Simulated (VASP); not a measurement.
Write the native input for VASP 6.6.1 that does the following.

| Item | Value |
| --- | --- |
| Task | relaxation of the atoms |
| Functional | PBEsol |
| Potentials or basis | VASP PAW PBE potentials, release 64 (Mo_sv, P, H) |
| Cutoff | 450 eV |
| k mesh | 9 × 9 × 1 |
| Occupations | gaussian, width 0.1 eV |
| Spin | no spin polarisation |
| Dipole correction | yes |
| Atoms held fixed (from 0) | [0, 1, 2, 3, 4, 5] |
| Further INCAR settings | ALGO = Normal; EDIFF = 1e-07; NELMDL = -8; IBRION = 2; EDIFFG = -0.02; NSW = 45 |
| Atoms held along some axes (from 0) | atom 6 along a and b |

The structure of Mo3P3H lies in POSCAR:

```
Mo3P3H
1.0
    3.1741350969      0.0000000000      0.0000000000
    0.0000000000      3.2062346803      0.0000000000
    0.0000000000      0.0000000000     25.4789215952
Mo P H
3 3 1
Selective dynamics
Direct
    0.0000000000      0.5000000000      0.3336090960  F F F
    0.0000000000      0.0000000000      0.4425886174  F F F
    0.0000000000      0.5000000000      0.5501261364  F F F
    0.5000000000      0.0000000000      0.3699356032  F F F
    0.5000000000      0.5000000000      0.4792943049  F F F
    0.5000000000      0.0000000000      0.5907329554  F F F
    1.0000000000      0.0000000000      0.5868081425  F F T
```

The input as run:

INCAR

```
ALGO = Normal ; DIPOL = 0.5 0.5 0.479
EDIFF = 1E-7 ; EDIFFG = -0.02
ENCUT = 450 ; GGA = PS
GGA_COMPAT = False ; IBRION = 2
IDIPOL = 3 ; ISIF = 2
ISMEAR = 0 ; LASPH = True
LCHARG = False ; LDIPOL = True
LREAL = False ; LWAVE = False
NELM = 120 ; NELMDL = -8
NELMIN = 4 ; NSW = 45
PREC = Accurate ; SIGMA = 0.1
```

KPOINTS

```
k-points
0
Gamma
  9 9 1
```

Potentials or basis: VASP PAW PBE potentials, release 64 (Mo_sv, P, H).

Launch:

```bash
$ cat potpaw_PBE.64/Mo_sv/POTCAR potpaw_PBE.64/P/POTCAR potpaw_PBE.64/H/POTCAR > POTCAR
$ mpirun -np 1 vasp_std > vasp.out
```

Results of the run:

| Property | Result |
| --- | --- |
| Energy gained by relaxing | 78.2 meV/atom |
| Ionic steps | 6 |
| Band gap on the k mesh | zero (bands 29 and 30 overlap by 1.00 eV) |

Run time: 20 min on 1 thread of Intel(R) Xeon(R) Platinum 8488C (Sapphire Rapids), with other jobs on the host, peak memory 0.41 GiB.
